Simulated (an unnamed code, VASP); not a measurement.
## Two plane-wave programs on Pt

```
Pt
1.0
     2.72519   -0.03638    0.00000
    -1.39410    2.37827    0.00000
     0.00000    0.00000    5.22468
Pt
2
Direct
  0.66667 0.33333 0.75000
  0.33333 0.66667 0.25000
```

Change from the starting cell: engineering shear strain xy -0.0267, normal strain along z +0.1100.

Alike in both runs: task single point; functional PBEsol; k mesh 18 × 18 × 10; occupations gaussian, width 0.15 eV; no spin polarisation.

|  | VASP | unnamed code |
| --- | --- | --- |
| version | VASP 6.6.1 | unnamed code |
| potentials or method | VASP PAW PBE potentials, release 64 (Pt) | scalar-relativistic, plane waves, PAW |
| plane-wave cutoff (eV) | 520 | 420 |
| valence electrons in the cell | 20 | 36 |

|  | VASP | unnamed code | unnamed code less VASP |
| --- | --- | --- | --- |
| gap on the k mesh at the Fermi level (eV) | none | none | - |
| pressure (GPa) | -17.5 | -17.2 | +0.33 |
| traceless stress, the component that is largest in VASP (GPa) | -8.39 | -8.37 | +0.021 |
| rms of the force components (eV/Å) | 0.012 | 0.012 | 0.0000 |

VASP's potentials were made for PBE, not for PBEsol. Atom by atom the forces differ by 0.000 eV/Å (rms over components). A gap of «none» marks a metal or a gap that the smearing closes. VASP's potentials hold 20 valence electrons a cell and the unnamed code's 36, so a difference there can come from the potentials and not from the codes.

Spin-orbit coupling is off throughout.

Run times:

- unnamed code: 48 s of wall time on 1 thread of an Arm Neoverse N1, started by `dft run input.yaml --threads 1 --pin off --max-ram 2048MiB --backend cpu --events-out ev --progress --plain --runs-dir out`.

Each run was timed once on a shared host, so it is rough. A run may also have computed things that aren't shown. The unnamed code was a development build.
